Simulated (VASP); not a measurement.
# HfSeS in VASP: notebook

Runs on HfSeS. Level: PBE+D3(BJ). Tasks: single point.

All numbers are computed with VASP 6.6.1; they aren't measurements. Logs are shortened: lines on timing, memory, paths and dates and some standing lists are left out, and cuts for length are marked.

## (1) The cell of the first run

The cell holds a slab with vacuum, 3 atoms: a = 3.434 Å, b = 3.434 Å, c = 32.000 Å, α = 90.00°, β = 90.00°, γ = 120.00°.

## (2) Single point, PBE+D3(BJ)

The input, INCAR:

```
ALGO     = Normal         # electronic algorithm
DIPOL    = 0.5 0.5 0.500
EDIFF    = 1E-6           # SCF threshold, eV
ENCUT    = 400            # plane-wave cutoff, eV
GGA      = PE             # functional
GGA_COMPAT= F            
IDIPOL   = 3            
ISIF     = 2              # what is computed and relaxed
ISMEAR   = 0              # smearing method
IVDW     = 12             # dispersion correction
LASPH    = T              # aspherical terms in the spheres
LCHARG   = F              # write CHGCAR
LDIPOL   = T            
LREAL    = F              # projectors in reciprocal space
LWAVE    = F              # write WAVECAR
NBANDS   = 18             # bands
NELM     = 120            # most SCF steps
NELMDL   = -8           
PREC     = Accurate       # precision mode
SIGMA    = 0.02           # smearing width, eV
```

The input, KPOINTS:

```
k-points
0
Gamma
  9 9 1
```

The input, POSCAR:

```
HfSeS
1.0
    3.4340000000      0.0000000000      0.0000000000
   -1.7170000000      2.9739312366      0.0000000000
    0.0000000000      0.0000000000     32.0000000000
Hf S Se
1 1 1
Direct
    0.0000000000      0.0000000000      0.5025091259
    0.3333333333      0.6666666667      0.5508863729
    0.3333333333      0.6666666667      0.4466988729
```

Potentials or basis: VASP PAW PBE potentials, release 64 (Hf_pv, S, Se).

The run is started by

```bash
> cat potpaw_PBE.64/Hf_pv/POTCAR potpaw_PBE.64/S/POTCAR potpaw_PBE.64/Se/POTCAR > POTCAR
> mpirun -np 1 vasp_std > vasp.out
```

OUTCAR:

```text
EDIFF = 1E-6
   ENCUT = 400
   GGA = PE
   ISIF = 2
   ISMEAR = 0
   IVDW = 12
   LASPH = T
   LREAL = F
   NELM = 120
   NELMDL = -8
   PREC = Accurate
 IVDW          = 12

 ion  position               nearest neighbor table
   1  0.000  0.000  0.503-   2 2.52   2 2.52   2 2.52   3 2.67   3 2.67   3 2.67
   2  0.333  0.667  0.551-   1 2.52   1 2.52   1 2.52
   3  0.333  0.667  0.447-   1 2.67   1 2.67   1 2.67

  LATTYP: Found a hexagonal cell.
 ALAT       =     3.4340000000
 C/A-ratio  =     9.3185789167

  Lattice vectors:

 A1 = (   3.4340000000,   0.0000000000,   0.0000000000)
 A2 = (  -1.7170000000,   2.9739312366,   0.0000000000)
 A3 = (   0.0000000000,   0.0000000000,  32.0000000000)

Analysis of symmetry for initial positions (statically):
=====================================================================
 Subroutine PRICEL returns:
 Original cell was already a primitive cell.

 Routine SETGRP: Setting up the symmetry group for a
 hexagonal supercell.

 Subroutine GETGRP returns: Found  6 space group operations
 (whereof  6 operations were pure point group operations)
 out of a pool of 24 trial point group operations.

The static configuration has the point symmetry C_3v.

Analysis of symmetry for dynamics (positions and initial velocities):
=====================================================================
 Subroutine PRICEL returns:
 Original cell was already a primitive cell.

 Routine SETGRP: Setting up the symmetry group for a
 hexagonal supercell.

 Subroutine GETGRP returns: Found  6 space group operations
 (whereof  6 operations were pure point group operations)
 out of a pool of 24 trial point group operations.

The dynamic configuration has the point symmetry C_3v.

 Subroutine INISYM returns: Found  6 space group operations
 (whereof  6 operations are pure point group operations),
 and found     1 'primitive' translations

----------------------------------------------------------------------------------------

                                     Primitive cell

  volume of cell :     326.7994

  direct lattice vectors                    reciprocal lattice vectors
     3.434000000  0.000000000  0.000000000     0.291205591  0.168127626  0.000000000
    -1.717000000  2.973931237  0.000000000     0.000000000  0.336255253  0.000000000
     0.000000000  0.000000000 32.000000000     0.000000000  0.000000000  0.031250000

  length of vectors
     3.434000000  3.434000000 32.000000000     0.336255253  0.336255253  0.031250000

  position of ions in fractional coordinates (direct lattice)
     0.000000000  0.000000000  0.502509126
     0.333333333  0.666666667  0.550886373
     0.333333333  0.666666667  0.446698873

  ion indices of the primitive-cell ions
   primitive index   ion index
                 1           1
                 2           2
                 3           3

----------------------------------------------------------------------------------------

 KPOINTS: k-points

Automatic generation of k-mesh.
 Grid dimensions read from file:
 generate k-points for:    9    9    1

 Generating k-lattice:

  Cartesian coordinates                     Fractional coordinates (reciprocal lattice)
     0.032356177  0.018680847  0.000000000     0.111111111  0.000000000  0.000000000
     0.000000000  0.037361695  0.000000000     0.000000000  0.111111111  0.000000000
     0.000000000  0.000000000  0.031250000     0.000000000  0.000000000  1.000000000

  Length of vectors
     0.037361695  0.037361695  0.031250000

  Shift w.r.t. Gamma in fractional coordinates (k-lattice)
     0.000000000  0.000000000  0.000000000

 Subroutine IBZKPT returns following result:
 ===========================================

 Found     12 irreducible k-points:

 Following reciprocal coordinates:
            Coordinates               Weight
  0.000000  0.000000  0.000000      1.000000
  0.111111  0.000000  0.000000      6.000000
  0.222222 -0.000000  0.000000      6.000000
  0.333333 -0.000000  0.000000      6.000000
  0.444444 -0.000000  0.000000      6.000000
  0.111111  0.111111  0.000000      6.000000
  0.222222  0.111111  0.000000     12.000000
  0.333333  0.111111  0.000000     12.000000
  0.444444  0.111111  0.000000      6.000000
  0.222222  0.222222  0.000000      6.000000
  0.333333  0.222222  0.000000     12.000000
  0.333333  0.333333  0.000000      2.000000
   k-points           NKPTS =     12   k-points in BZ     NKDIM =     12   number of bands    NBANDS=     18
   number of dos      NEDOS =    301   number of ions     NIONS =      3
   total plane-waves  NPLWV = 120960
   dimension x,y,z NGX =    24 NGY =   24 NGZ =  210
   dimension x,y,z NGXF=    48 NGYF=   48 NGZF=  420
   ions per type =               1   1   1
   NGX,Y,Z   is equivalent  to a cutoff of  11.62, 11.62, 10.91 a.u.
   NGXF,Y,Z  is equivalent  to a cutoff of  23.24, 23.24, 21.82 a.u.
 SYSTEM =  unknown system
   PREC   = accura    normal or accurate (medium, high low for compatibility)
   ISTART =      0    job   : 0-new  1-cont  2-samecut
   ICHARG =      2    charge: 1-file 2-atom 10-const
   ISPIN  =      1    spin polarized calculation?
   LNONCOLLINEAR =      F non collinear calculations
   LSORBIT =      F    spin-orbit coupling
   LASPH  =      T    aspherical Exc in radial PAW
   ENCUT  =  400.0 eV  29.40 Ry    5.42 a.u.   5.60  5.60 52.18*2*pi/ulx,y,z
   NELM   =    120;   NELMIN=  2; NELMDL= -8     # of ELM steps
   EDIFF  = 0.1E-05   stopping-criterion for ELM
   LREAL  =      F    real-space projection
   EDIFFG = 0.1E-04   stopping-criterion for IOM
   NSW    =      0    number of steps for IOM
   IBRION =     -1    ionic relax: 0-MD 1-quasi-New 2-CG
   NFREE  =      0    steps in history (QN), initial steepest desc. (CG)
   ISIF   =      2    stress and relaxation
   ISYM   =      2    0-nonsym 1-usesym 2-fastsym
   POTIM  = 0.5000    time-step for ionic-motion
   TEBEG  =    0.0;   TEEND  =   0.0 temperature during run
   PSTRESS=    0.0 pullay stress
   NELECT =      22.0000    total number of electrons
   NUPDOWN=      -1.0000    fix difference up-down
   EMIN   =  10.00;   EMAX   =-10.00  energy-range for DOS
   EFERMI =   0.00;   METHOD = LEGACY
   ISMEAR =     0;   SIGMA  =   0.02  broadening in eV -4-tet -1-fermi 0-gaus
   EFERMI_NEDOS =   21; number of points for ismear=-14 and -15
[... 23 lines left out ...]

 number of electron      22.0000002 magnetization

 dipolmoment           0.000000      0.000000     -0.001775 electrons x Angstroem

 Free energy of the ion-electron system (eV)
  ---------------------------------------------------
  ext. energy  EPLUGINS =         0.00000000
  ---------------------------------------------------
  free energy    TOTEN  =       -21.17156971 eV

  energy without entropy =      -21.17156971  energy(sigma->0) =      -21.17156971

 E-fermi :  -3.9286     XC(G=0):  -2.3413

 val. band max:       -4.0355030814   @ k =   0.0000   0.0000   0.0000
 cond. band min:      -3.6031363178   @ k =   0.4444  -0.0000   0.0000
 fundamental gap:      0.4323667636
 Fermi energy:        -3.9285832033

 k-point     1 :       0.0000    0.0000    0.0000
  band No.  band energies     occupation
      1     -34.4483      2.00000
      2     -34.3939      2.00000
      3     -34.3939      2.00000
      4     -17.4057      2.00000
      5     -16.1714      2.00000
      6      -8.9511      2.00000
[... 10 lines left out ...]
     17       0.5634      0.00000
     18       1.6260      0.00000

 k-point     2 :       0.1111    0.0000    0.0000
  band No.  band energies     occupation
      1     -34.4411      2.00000
      2     -34.4323      2.00000
      3     -34.4027      2.00000
      4     -17.2500      2.00000
      5     -16.1152      2.00000
      6      -8.7466      2.00000
[... 10 lines left out ...]
     17       1.3149      0.00000
     18       1.8631      0.00000

 k-point     3 :       0.2222   -0.0000    0.0000
  band No.  band energies     occupation
      1     -34.5311      2.00000
      2     -34.4249      2.00000
      3     -34.4197      2.00000
      4     -16.8341      2.00000
      5     -15.9625      2.00000
      6      -8.2403      2.00000
[... 10 lines left out ...]
     17       2.2267      0.00000
     18       2.4742      0.00000

 k-point     4 :       0.3333   -0.0000    0.0000
  band No.  band energies     occupation
      1     -34.6398      2.00000
      2     -34.4500      2.00000
      3     -34.3964      2.00000
      4     -16.3177      2.00000
      5     -15.7580      2.00000
      6      -8.3919      2.00000
[... 10 lines left out ...]
     17       2.6782      0.00000
     18       3.3039      0.00000

 k-point     5 :       0.4444   -0.0000    0.0000
  band No.  band energies     occupation
      1     -34.7093      2.00000
      2     -34.4663      2.00000
      3     -34.3811      2.00000
      4     -15.9668      2.00000
      5     -15.5767      2.00000
      6      -8.9556      2.00000
[... 10 lines left out ...]
     17       1.9846      0.00000
     18       3.6227      0.00000

 k-point     6 :       0.1111    0.1111    0.0000
  band No.  band energies     occupation
      1     -34.4984      2.00000
      2     -34.4258      2.00000
      3     -34.4217      2.00000
      4     -16.9636      2.00000
      5     -16.0105      2.00000
      6      -8.3749      2.00000
[... 10 lines left out ...]
     17       2.0758      0.00000
     18       2.2879      0.00000

 k-point     7 :       0.2222    0.1111    0.0000
  band No.  band energies     occupation
      1     -34.5934      2.00000
      2     -34.4533      2.00000
      3     -34.4040      2.00000
      4     -16.4926      2.00000
      5     -15.8293      2.00000
      6      -7.9816      2.00000
[... 10 lines left out ...]
     17       2.8278      0.00000
     18       3.0397      0.00000

 k-point     8 :       0.3333    0.1111    0.0000
  band No.  band energies     occupation
      1     -34.6750      2.00000
      2     -34.4814      2.00000
      3     -34.3847      2.00000
      4     -16.0509      2.00000
      5     -15.6247      2.00000
      6      -8.5977      2.00000
[... 10 lines left out ...]
     17       2.7636      0.00000
     18       3.6445      0.00000

 k-point     9 :       0.4444    0.1111    0.0000
  band No.  band energies     occupation
      1     -34.7067      2.00000
      2     -34.4925      2.00000
      3     -34.3770      2.00000
      4     -15.8821      2.00000
      5     -15.5124      2.00000
      6      -8.8731      2.00000
[... 10 lines left out ...]
     17       2.0550      0.00000
     18       4.1141      0.00000

 k-point    10 :       0.2222    0.2222    0.0000
  band No.  band energies     occupation
      1     -34.6458      2.00000
      2     -34.5035      2.00000
      3     -34.3861      2.00000
      4     -16.0866      2.00000
      5     -15.6410      2.00000
      6      -8.2414      2.00000
[... 10 lines left out ...]
     17       3.3847      0.00000
     18       3.7632      0.00000

 k-point    11 :       0.3333    0.2222    0.0000
  band No.  band energies     occupation
      1     -34.6708      2.00000
      2     -34.5450      2.00000
      3     -34.3744      2.00000
      4     -15.8322      2.00000
      5     -15.4673      2.00000
      6      -8.4193      2.00000
[... 10 lines left out ...]
     17       2.8513      0.00000
     18       4.2249      0.00000

 k-point    12 :       0.3333    0.3333    0.0000
  band No.  band energies     occupation
      1     -34.6397      2.00000
      2     -34.5997      2.00000
      3     -34.3703      2.00000
      4     -15.7538      2.00000
      5     -15.3906      2.00000
      6      -8.1750      2.00000
[... 10 lines left out ...]
     17       3.0628      0.00000
     18       3.5614      0.00000

------------------------ aborting loop because EDIFF is reached ----------------------------------------

 vacuum level on the upper side and lower side of the slab       (xc-potential included)        -0.023         0.008

 Edisp (eV)   -0.80707

 E8    (eV) :    -0.3809

  FORCE on cell =-STRESS in cart. coord.  units (eV):
  Direction    XX          YY          ZZ          XY          YZ          ZX
  --------------------------------------------------------------------------------------
  -------------------------------------------------------------------------------------
  Total       3.23276     3.23276    -0.39876     0.00000     0.00000    -0.00000
  in kB      15.84905    15.84905    -1.95497     0.00000     0.00000    -0.00000
  external pressure =        9.91 kB  Pullay stress =        0.00 kB

 VOLUME and BASIS-vectors are now :
 -----------------------------------------------------------------------------
  energy-cutoff  :      400.00
  volume of cell :      326.80
      direct lattice vectors                 reciprocal lattice vectors
     3.434000000  0.000000000  0.000000000     0.291205591  0.168127626  0.000000000
    -1.717000000  2.973931237  0.000000000     0.000000000  0.336255253  0.000000000
     0.000000000  0.000000000 32.000000000     0.000000000  0.000000000  0.031250000

 POSITION                                       TOTAL-FORCE (eV/Angst)
 -----------------------------------------------------------------------------------
      0.00000      0.00000     16.08029        -0.000000     -0.000000     -0.115462
     -0.00000      1.98262     17.62836         0.000000      0.000000     -0.049469
     -0.00000      1.98262     14.29436        -0.000000      0.000000      0.164931
 -----------------------------------------------------------------------------------
    total drift:                                0.000000     -0.000000     -0.000354

  FREE ENERGIE OF THE ION-ELECTRON SYSTEM (eV)
  ---------------------------------------------------
  free  energy   TOTEN  =       -21.9786403839 eV

  energy  without entropy=      -21.9786403839  energy(sigma->0) =      -21.97864038

 vacuum level on the upper side and lower side of the slab         1.926         1.958
```

It took 2 min on 1 thread of Intel Xeon 8481C, shared host; peak memory 0.34 GiB.

What came out:

```yaml
Free_energy: -21.9786 eV
Largest_force: 0.165 eV/Å
Band_gap_on_the_k_mesh: 0.43 eV (least direct gap 0.82 eV)
Dispersion_energy_per_atom: -0.269 eV
```

Forces in eV/Å, atoms in the order of the input:
```
Hf   0.000  0.000 -0.115
S    0.000  0.000 -0.049
Se   0.000  0.000  0.165
```

Levels at points of the mesh, in eV from the valence-band top:
```csv
k point,band 8,band 9,band 10,band 11,band 12,band 13,band 14,band 15
"(0.00, 0.00, 0.00)",-1.70,-1.26,0.00,0.00,1.84,3.99,3.99,4.18
```

Caveat: semilocal functionals underestimate gaps, and a narrow one can read as zero; spin-orbit coupling is left out, which moves the levels of the heavy elements.

## (3) Single point, PBE+D3(BJ)

This run uses another cell than the first one.

The input, INCAR:

```
SYSTEM = HfSeS
  PREC = Accurate
  ENCUT = 400
  EDIFF = 1E-6
  ISMEAR = 0
  SIGMA = 0.02
  LREAL = .False.
  LASPH = .True.
  NELM = 120
  ALGO = Normal
  ISIF = 2
  LWAVE = .False.
  LCHARG = .False.
  LDIPOL = .True.
  IDIPOL = 3
  DIPOL = 0.5 0.5 0.500
  GGA = PE
  IVDW = 12
  NBANDS = 18
  GGA_COMPAT = .False.
  NELMDL = -8
```

The input, KPOINTS:

```
Automatic mesh
0
Gamma
  9 9 1
  0 0 0
```

The input, POSCAR:

```
HfSeS
1.0
    3.5770000000      0.0000000000      0.0000000000
   -1.7885000000      3.0977728693      0.0000000000
    0.0000000000      0.0000000000     32.0000000000
Hf S Se
1 1 1
Direct
    0.0000000000      0.0000000000      0.5025091259
    0.3333333333      0.6666666667      0.5508863729
    0.3333333333      0.6666666667      0.4466988729
```

Potentials or basis: VASP PAW PBE potentials, release 64 (Hf_pv, S, Se).

The run is started by

```bash
> cat potpaw_PBE.64/Hf_pv/POTCAR potpaw_PBE.64/S/POTCAR potpaw_PBE.64/Se/POTCAR > POTCAR
> mpirun -np 1 vasp_std > vasp.out
```

Run time: 65 s. Hardware: 1 thread of Intel Xeon (Emerald Rapids), shared host; peak memory 0.35 GiB.

The run converged. Its results:

```yaml
Free_energy: -22.0799 eV
Largest_force: 0.668 eV/Å
Band_gap_on_the_k_mesh: 0.77 eV (least direct gap 1.14 eV)
Dispersion_energy_per_atom: -0.246 eV
```

Forces in eV/Å, atoms in the order of the input:
```
Hf   0.000  0.000 -0.050
S    0.000  0.000 -0.619
Se   0.000  0.000  0.668
```

Levels at points of the mesh, in eV from the valence-band top:
| k point | band 8 | band 9 | band 10 | band 11 | band 12 | band 13 | band 14 | band 15 |
| --- | --- | --- | --- | --- | --- | --- | --- | --- |
| (0.00, 0.00, 0.00) | -1.56 | -0.74 | 0.00 | 0.00 | 2.25 | 3.92 | 3.92 | 4.07 |

Caveat: semilocal functionals underestimate gaps, and a narrow one can read as zero; spin-orbit coupling is left out, which moves the levels of the heavy elements.

## (4) Single point, PBE+D3(BJ)

The input, INCAR:

```
SYSTEM = HfSeS
ALGO = Normal ; DIPOL = 0.5 0.5 0.500
EDIFF = 1E-6 ; ENCUT = 400
GGA = PE ; GGA_COMPAT = .FALSE.
IDIPOL = 3 ; ISIF = 2
ISMEAR = 0 ; IVDW = 12
LASPH = .TRUE. ; LCHARG = .FALSE.
LDIPOL = .TRUE. ; LREAL = .FALSE.
LWAVE = .FALSE. ; NBANDS = 18
NELM = 120 ; NELMDL = -8
PREC = Accurate ; SIGMA = 0.02
```

The input, KPOINTS:

```
k-points
0
G
  9 9 1
  0 0 0
```

The input, POSCAR:

```
HfSeS
1.0
    3.4340000000      0.0000000000      0.0000000000
   -1.7170000000      2.9739312366      0.0000000000
    0.0000000000      0.0000000000     32.0000000000
Hf S Se
1 1 1
Direct
    0.0000000000      0.0000000000      0.5021323478
    0.3333333333      0.6666666667      0.5456051229
    0.3333333333      0.6666666667      0.4519801229
```

The run is started by

```bash
> cat potpaw_PBE.64/Hf_pv/POTCAR potpaw_PBE.64/S/POTCAR potpaw_PBE.64/Se/POTCAR > POTCAR
> mpirun -np 1 vasp_std > vasp.out
```

Wall time 3 min (1 thread of Intel Xeon 8481C, shared host); peak memory 0.34 GiB.

The run converged. Its results:

```yaml
Free_energy: -21.5195 eV
Largest_force: 3.141 eV/Å
Band_gap_on_the_k_mesh: 0.76 eV (least direct gap 1.11 eV)
Dispersion_energy_per_atom: -0.279 eV
```

Forces in eV/Å, atoms in the order of the input:
```
Hf   0.000  0.000  0.285
S    0.000  0.000  2.856
Se   0.000  0.000 -3.141
```

Levels at points of the mesh, in eV from the valence-band top:
| k point | band 9 | band 10 | band 11 | band 12 | band 13 | band 14 |
| --- | --- | --- | --- | --- | --- | --- |
| (0.00, 0.00, 0.00) | -0.52 | -0.34 | -0.34 | 2.73 | 4.44 | 4.44 |

Caveat: semilocal functionals underestimate gaps, and a narrow one can read as zero; spin-orbit coupling is left out, which moves the levels of the heavy elements.

## (5) Summary

| cell | gap on the mesh (eV) | largest force (eV/Å) |
| --- | --- | --- |
| a = 3.434, b = 3.434, c = 32.000 Å, angles 90.0, 90.0, 120.0°, 3 atoms, atomic positions A | 0.43 | 0.16 |
| a = 3.577, b = 3.577, c = 32.000 Å, angles 90.0, 90.0, 120.0°, 3 atoms, atomic positions A | 0.77 | 0.67 |
| a = 3.434, b = 3.434, c = 32.000 Å, angles 90.0, 90.0, 120.0°, 3 atoms, atomic positions B | 0.76 | 3.14 |

Alike in all rows: task single point; level PBE+D3(BJ); potentials or basis VASP PAW PBE potentials, release 64 (Hf_pv, S, Se); no spin polarisation; k mesh 9 × 9 × 1; cutoff (eV) 400; smearing gaussian 0.02 eV.

Caveats: semilocal functionals underestimate gaps, and a narrow one can read as zero; spin-orbit coupling is left out, which moves the levels of the heavy elements.

Total energies depend on the potentials used, so only differences within one code and one set of settings carry meaning.
